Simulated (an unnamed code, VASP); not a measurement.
PbS2: VASP beside the unnamed code

Contents of INCAR:

```
SYSTEM = PbS2
PREC = Accurate ; ENCUT = 500
EDIFF = 1E-6 ; ISMEAR = -1
SIGMA = 0.02 ; LREAL = .FALSE.
LASPH = .TRUE. ; NELM = 120
ALGO = Normal ; ISIF = 2
LWAVE = .FALSE. ; LCHARG = .TRUE.
GGA = PE ; IVDW = 13
LELF = .TRUE. ; LVHAR = .TRUE.
NBANDS = 20 ; GGA_COMPAT = .FALSE.
```

Contents of KPOINTS:

```
Automatic mesh
0
G
  6 6 6
  0 0 0
```

The input POSCAR:

```
PbS2
1.0
    1.9156248489      1.1059865221      5.4056713763
   -1.9156248489      1.1059865221      5.4056713763
    0.0000000000     -2.2119730443      5.4056713763
Pb S
1 2
Direct
   -0.0012367131     -0.0012367131     -0.0012367131
    0.4378043362      0.4378043362      0.4378043362
    0.2300990436      0.2300990436      0.2300990436
```

Input for the unnamed code:

```yaml
crystal:
  lattice:
    - [1.9156248489, 1.1059865221, 5.4056713763]
    - [-1.9156248489, 1.1059865221, 5.4056713763]
    - [0.0, -2.2119730443, 5.4056713763]
  atoms:
    - { symbol: Pb, position: [-0.0012367131, -0.0012367131, -0.0012367131] }
    - { symbol: S, position: [0.4378043362, 0.4378043362, 0.4378043362] }
    - { symbol: S, position: [0.2300990436, 0.2300990436, 0.2300990436] }
kpoints:
  mp_grid: { grid: [6, 6, 6] }
hamiltonian:
  xc: pbe
  dispersion: d4
scf:
  occupations: { method: fermi_dirac, width: 0.02 }
  n_extra_bands: 4
output:
  forces: true
  stress: true
  eigenvalues: true
```

Alike in both runs: task single point; functional PBE; dispersion D4; k mesh 6 × 6 × 6; occupations fermi-dirac, width 0.02 eV; no spin polarisation.

|  | VASP | unnamed code |
| --- | --- | --- |
| version | VASP 6.6.1 | unnamed code |
| potentials or method | VASP PAW PBE potentials, release 64 (Pb_d, S) | plane waves |
| plane-wave cutoff (eV) | 500 | 420 |
| valence electrons in the cell | 26 | 26 |

|  | VASP | unnamed code | unnamed code less VASP |
| --- | --- | --- | --- |
| pressure (GPa) | -0.2 | -0.1 | +0.07 |
| traceless stress, the component that is largest in VASP (GPa) | -0.21 | -0.21 | -0.003 |
| rms of the force components (eV/Å) | 0.088 | 0.088 | -0.0001 |

Atom by atom the forces differ by 0.000 eV/Å (rms over components).

Neither program's run includes spin-orbit coupling.

Cost of the runs:

- unnamed code: 1.3 s of wall time on 4 threads (processor not recorded), started by `dft run input.yaml --threads 4 --pin off --max-ram 3686MiB --backend cpu --events-out ev --progress --plain --runs-dir out`.

Each run was timed once on a shared host, so it is rough. A run may also have computed things that aren't shown. The unnamed code was a development build.
